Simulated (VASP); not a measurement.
# AlGaN2 (Pmm2) in VASP: notebook

The runs below take AlGaN2 through single point, with LDA.

Everything below comes from runs of VASP 6.6.1. Logs are shortened: lines on timing, memory, paths and dates and some standing lists are left out, and cuts for length are marked.

### Step 1. The cell of the first run

It takes space group Pmm2 (No. 25, orthorhombic). The conventional cell has a = 2.991 Å, b = 3.146 Å, c = 4.428 Å, α = 90.00°, β = 90.00°, γ = 90.00°. Within 2.4 Å of Al (site symmetry mm2) lie 4 N at 1.84 to 1.89 Å. Within 2.5 Å of Ga (site symmetry mm2) lie 4 N at 1.89 to 1.94 Å. Within 2.5 Å of N (site symmetry mm2) lie 2 Al at 1.89 Å and 2 Ga at 1.89 Å. N (site symmetry mm2) has 2 Al at 1.84 Å and 2 Ga at 1.94 Å within 2.4 Å.

### Step 2. Single point, LDA (uniaxial strain along a: -4.0 %)

Contents of INCAR:

```
PREC = Accurate
ENCUT = 520
EDIFF = 1E-6
ISMEAR = 0
SIGMA = 0.02
LREAL = False
LASPH = True
NELM = 100
ALGO = Normal
ISIF = 2
LWAVE = False
LCHARG = True
LELF = True
LVHAR = True
NBANDS = 21
```

Contents of KPOINTS:

```
Automatic mesh
0
Gamma
  8 8 6
```

Contents of POSCAR:

```
AlGaN2
1.0
    2.9906750082      0.0000000000      0.0000000000
    0.0000000000      3.1464393316      0.0000000000
    0.0000000000      0.0000000000      4.4281735028
Al Ga N
1 1 2
Direct
    0.5000000000      0.5000000000      0.5012485388
    0.0000000000      0.0000000000      0.0015197426
    0.5000000000      0.0000000000      0.7389745811
    0.0000000000      0.5000000000      0.2582571374
```

Potentials or basis: VASP PAW LDA potentials, release 64 (Al, Ga_d, N).

On the command line:

```bash
$ cat potpaw_LDA.64/Al/POTCAR potpaw_LDA.64/Ga_d/POTCAR potpaw_LDA.64/N/POTCAR > POTCAR
$ mpirun -np 1 vasp_std > vasp.out
```

OUTCAR:

```text
PREC = Accurate
   ENCUT = 520
   EDIFF = 1E-6
   ISMEAR = 0
   LREAL = False
   LASPH = True
   NELM = 100
   ISIF = 2

 ion  position               nearest neighbor table
   1  0.500  0.500  0.501-   4 1.84   4 1.84   3 1.89   3 1.89   2 3.10   2 3.10   2 3.10   2 3.10
                             2 3.10   2 3.10   2 3.10   2 3.10
   2  0.000  0.000  0.002-   3 1.89   3 1.89   4 1.94   4 1.94   1 3.10   1 3.10   1 3.10   1 3.10
                             1 3.10   1 3.10   1 3.10   1 3.10
   3  0.500  0.000  0.739-   1 1.89   1 1.89   2 1.89   2 1.89
   4  0.000  0.500  0.258-   1 1.84   1 1.84   2 1.94   2 1.94

  LATTYP: Found a simple orthorhombic cell.
 ALAT       =     2.9906750082
 B/A-ratio  =     1.0520833334
 C/A-ratio  =     1.4806602157

  Lattice vectors:

 A1 = (   2.9906750082,   0.0000000000,   0.0000000000)
 A2 = (   0.0000000000,   3.1464393316,   0.0000000000)
 A3 = (   0.0000000000,   0.0000000000,   4.4281735028)

Analysis of symmetry for initial positions (statically):
=====================================================================
 Subroutine PRICEL returns:
 Original cell was already a primitive cell.

 Routine SETGRP: Setting up the symmetry group for a
 simple orthorhombic supercell.

 Subroutine GETGRP returns: Found  4 space group operations
 (whereof  4 operations were pure point group operations)
 out of a pool of  8 trial point group operations.

The static configuration has the point symmetry C_2v.

Analysis of symmetry for dynamics (positions and initial velocities):
=====================================================================
 Subroutine PRICEL returns:
 Original cell was already a primitive cell.

 Routine SETGRP: Setting up the symmetry group for a
 simple orthorhombic supercell.

 Subroutine GETGRP returns: Found  4 space group operations
 (whereof  4 operations were pure point group operations)
 out of a pool of  8 trial point group operations.

The dynamic configuration has the point symmetry C_2v.

 Subroutine INISYM returns: Found  4 space group operations
 (whereof  4 operations are pure point group operations),
 and found     1 'primitive' translations

----------------------------------------------------------------------------------------

                                     Primitive cell

  volume of cell :      41.6690

  direct lattice vectors                    reciprocal lattice vectors
     2.990675008  0.000000000  0.000000000     0.334372674  0.000000000  0.000000000
     0.000000000  3.146439332  0.000000000     0.000000000  0.317819571  0.000000000
[... 92 lines left out ...]
   NSW    =      0    number of steps for IOM
   IBRION =     -1    ionic relax: 0-MD 1-quasi-New 2-CG
   NFREE  =      0    steps in history (QN), initial steepest desc. (CG)
   ISIF   =      2    stress and relaxation
   ISYM   =      2    0-nonsym 1-usesym 2-fastsym
   POTIM  = 0.5000    time-step for ionic-motion
   TEBEG  =    0.0;   TEEND  =   0.0 temperature during run
   PSTRESS=    0.0 pullay stress
   NELECT =      26.0000    total number of electrons
   NUPDOWN=      -1.0000    fix difference up-down
   EMIN   =  10.00;   EMAX   =-10.00  energy-range for DOS
   EFERMI =   0.00;   METHOD = LEGACY
   ISMEAR =     0;   SIGMA  =   0.02  broadening in eV -4-tet -1-fermi 0-gaus
   EFERMI_NEDOS =   21; number of points for ismear=-14 and -15
   IALGO  =     38    algorithm
   IMIX   =      4    mixing-type and parameters
     AMIX     =   0.40;   BMIX     =  1.00
     AMIX_MAG =   1.60;   BMIX_MAG =  1.00
  volume/ion in A,a.u.               =      10.42        70.30
  Fermi-wavevector in a.u.,A,eV,Ry     =   1.398926  2.643588 26.626536  1.956995
  Thomas-Fermi vector in A             =   2.522036
   LORBIT       =      0    0 simple, 1 ext, 2 COOP (PROOUT), +10 PAW based schemes
   GGA     = CA    functional components
   LHFCALC =     F    Hartree Fock is set to
   AEXX    =    0.0000 exact exchange contribution
   IVDW    =     0    specifies the selected vdW correction
   LEPSILON=     F    determine dielectric tensor
   LRPA    =     F    only Hartree local field effects (RPA)
 non-spin polarized calculation
 Gauss-broadening in eV      SIGMA  =   0.02
  energy-cutoff  :      520.00
  volume of cell :       41.67
 maximum number of plane-waves:      1136
 NGX is ok and might be reduce to    24
   NGX = 11   NGY = 11   NGZ = 17

 number of electron      25.9999986 magnetization

 Free energy of the ion-electron system (eV)
  ---------------------------------------------------
  ext. energy  EPLUGINS =         0.00000000
  ---------------------------------------------------
  free energy    TOTEN  =       -30.22014386 eV

  energy without entropy =      -30.22014386  energy(sigma->0) =      -30.22014386

 E-fermi :   6.2598     XC(G=0): -11.9501

 val. band max:        6.1013907045   @ k =   0.0000   0.0000   0.0000
 cond. band min:       9.0349161390   @ k =   0.5000   0.5000   0.0000
 fundamental gap:      2.9335254345
 Fermi energy:         6.2597533161

 k-point     1 :       0.0000    0.0000    0.0000
  band No.  band energies     occupation
      1      -9.8340      2.00000
      2      -8.3156      2.00000
      3      -7.2142      2.00000
      4      -7.1985      2.00000
      5      -7.1658      2.00000
      6      -6.9749      2.00000
[... 565 lines left out ...]
     20      20.4654      0.00000
     21      20.5138      0.00000

 [... further k-points ...]

------------------------ aborting loop because EDIFF is reached ----------------------------------------

  FORCE on cell =-STRESS in cart. coord.  units (eV):
  Direction    XX          YY          ZZ          XY          YZ          ZX
  --------------------------------------------------------------------------------------
  -------------------------------------------------------------------------------------
  Total        4.7567164     -1.0928916      0.8668537      0.0000000      0.0000000      0.0000000
  in kB      182.8961764    -42.0217816     33.3306017      0.0000000      0.0000000      0.0000000
  external PRESSURE =      58.0683322 kB  Pullay stress =       0.0000000 kB

 VOLUME and BASIS-vectors are now :
 -----------------------------------------------------------------------------
  energy-cutoff  :      520.00
  volume of cell :       41.67
      direct lattice vectors                 reciprocal lattice vectors
     2.990675008  0.000000000  0.000000000     0.334372674  0.000000000  0.000000000
     0.000000000  3.146439332  0.000000000     0.000000000  0.317819571  0.000000000
     0.000000000  0.000000000  4.428173503     0.000000000  0.000000000  0.225826743

 POSITION                                       TOTAL-FORCE (eV/Angst)
 -----------------------------------------------------------------------------------
      1.49534      1.57322      2.21962         0.000000      0.000000      0.338453
      0.00000      0.00000      0.00673         0.000000      0.000000      0.396312
      1.49534      0.00000      3.27231         0.000000      0.000000     -0.398003
      0.00000      1.57322      1.14361         0.000000      0.000000     -0.336762
 -----------------------------------------------------------------------------------
    total drift:                               -0.000000      0.000000      0.000130

  FREE ENERGIE OF THE ION-ELECTRON SYSTEM (eV)
  ---------------------------------------------------
  free  energy   TOTEN  =       -30.2201438586 eV

  energy  without entropy=      -30.2201438586  energy(sigma->0) =      -30.22014386
```

It took 99 s on 1 thread of Intel Xeon 8259CL, shared host; peak memory 0.2 GiB.

Results:

| Property | Result |
| --- | --- |
| Free energy | -30.2201 eV |
| Pressure | 5.8 GPa |
| Largest force | 0.398 eV/Å |
| Band gap on the k mesh | 2.93 eV |

Forces on the atoms (eV/Å):
```
Al   0.000  0.000  0.338
Ga   0.000  0.000  0.396
N    0.000  0.000 -0.398
N    0.000  0.000 -0.337
```

Stress tensor (GPa, compression positive):
```
18.29  0.00  0.00
 0.00 -4.20  0.00
 0.00  0.00  3.33
```

Caveat: the cell differs from its parent crystal (uniaxial strain along a: -4.0 %); the stress differs along the axes, from -4 to 18 GPa. A k mesh can miss the band edges.

(Part 1 of 2 ends here.)
